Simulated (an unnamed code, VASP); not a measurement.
# Two plane-wave programs on AlFe3

The input POSCAR:

```
AlFe3
1.0
    0.0000000000      2.8707222949      2.8707222949
    2.8707222949      0.0000000000      2.8707222949
    2.8707222949      2.8707222949      0.0000000000
Al Fe
1 3
Direct
    0.0000000000      0.0000000000      0.0000000000
    0.5000000000      0.5000000000      0.5000000000
    0.2500000000      0.2500000000      0.2500000000
    0.7500000000      0.7500000000      0.7500000000
```

The input INCAR.step1:

```
SYSTEM = AlFe3
PREC = Accurate ; ENCUT = 520
ISMEAR = 0 ; SIGMA = 0.05
LREAL = .FALSE. ; LASPH = .TRUE.
NELM = 150 ; ISPIN = 2
MAGMOM = 0 2.89 2.88 2.88 ; LMAXMIX = 4
NBANDS = 26 ; GGA = PE
ALGO = Normal ; EDIFF = 1E-4
LWAVE = .TRUE. ; LCHARG = .FALSE.
```

File INCAR.step2:

```
SYSTEM = AlFe3
PREC = Accurate ; ENCUT = 520
EDIFF = 1E-6 ; ISMEAR = 0
SIGMA = 0.05 ; LREAL = .FALSE.
LASPH = .TRUE. ; NELM = 150
ALGO = Normal ; ISIF = 2
LWAVE = .FALSE. ; LCHARG = .FALSE.
ISPIN = 2 ; MAGMOM = 0 2.89 2.88 2.88
LORBIT = 11 ; LMAXMIX = 4
METAGGA = R2SCAN ; LMIXTAU = .TRUE.
NBANDS = 26 ; ISTART = 1
```

Contents of KPOINTS:

```
Automatic mesh
0
G
  12 12 12
  0 0 0
```

Input for the unnamed code:

```yaml
crystal:
  lattice:
    - [0.0, 2.8707222949, 2.8707222949]
    - [2.8707222949, 0.0, 2.8707222949]
    - [2.8707222949, 2.8707222949, 0.0]
  atoms:
    - { symbol: Al, position: [0.0, 0.0, 0.0] }
    - { symbol: Fe, position: [0.5, 0.5, 0.5], spin: 2.89 }
    - { symbol: Fe, position: [0.25, 0.25, 0.25], spin: 2.88 }
    - { symbol: Fe, position: [0.75, 0.75, 0.75], spin: 2.88 }
basis:
  ecutwfc: 500
  ecutrho_ratio: 4
kpoints:
  mp_grid: { grid: [12, 12, 12] }
hamiltonian:
  xc: r2scan
scf:
  occupations: { method: gaussian, width: 0.05 }
output:
  forces: true
  stress: true
  eigenvalues: true
  populations: true
magnetization:
  spin_polarized: true
```

Alike in both runs: task single point; functional r2SCAN; k mesh 12 × 12 × 12; occupations gaussian, width 0.05 eV; collinear spin.

```csv
,VASP,unnamed code
version,VASP 6.6.1,unnamed code
potentials or method,"VASP PAW PBE potentials, release 64 (Al, Fe)","scalar-relativistic, plane waves, PAW"
plane-wave cutoff (eV),520,500
valence electrons in the cell,27,51
```

```csv
,VASP,unnamed code,unnamed code less VASP
gap on the k mesh at the Fermi level (eV),none,none,-
pressure (GPa),3.0,3.3,+0.35
net moment per atom (μB),1.81,1.81,+0.006
size of the moment on the site where the two differ most (μB),2.55,2.61,+0.055
```

VASP's potentials were made for PBE, not for r2SCAN. Site moments also hang on the region over which each program counts them. A gap of «none» marks a metal or a gap that the smearing closes. With one functional, cell and mesh, what is left measures potentials, basis and numerics. VASP's potentials hold 27 valence electrons a cell and the unnamed code's 51, so a difference there can come from the potentials and not from the codes. The unnamed code's warnings: stability check not made.

Time and hardware:

|  | unnamed code | VASP |
| --- | --- | --- |
| wall time | 39 s | not given |
| run on | 4 threads | 1 core |
| processor | Intel Xeon at 2.5 GHz (Skylake/Cascade Lake) | virtual AMD Turin |
| launch command | `dft run input.yaml --threads 4 --pin off --max-ram 10240MiB --backend cpu --events-out ev --progress --plain --runs-dir out` | `mpirun -np 1 vasp_std > vasp.out` |

Each run was timed once on a host shared with other jobs, which can slow it. A run may also have computed things that aren't shown. The unnamed code was a development build.
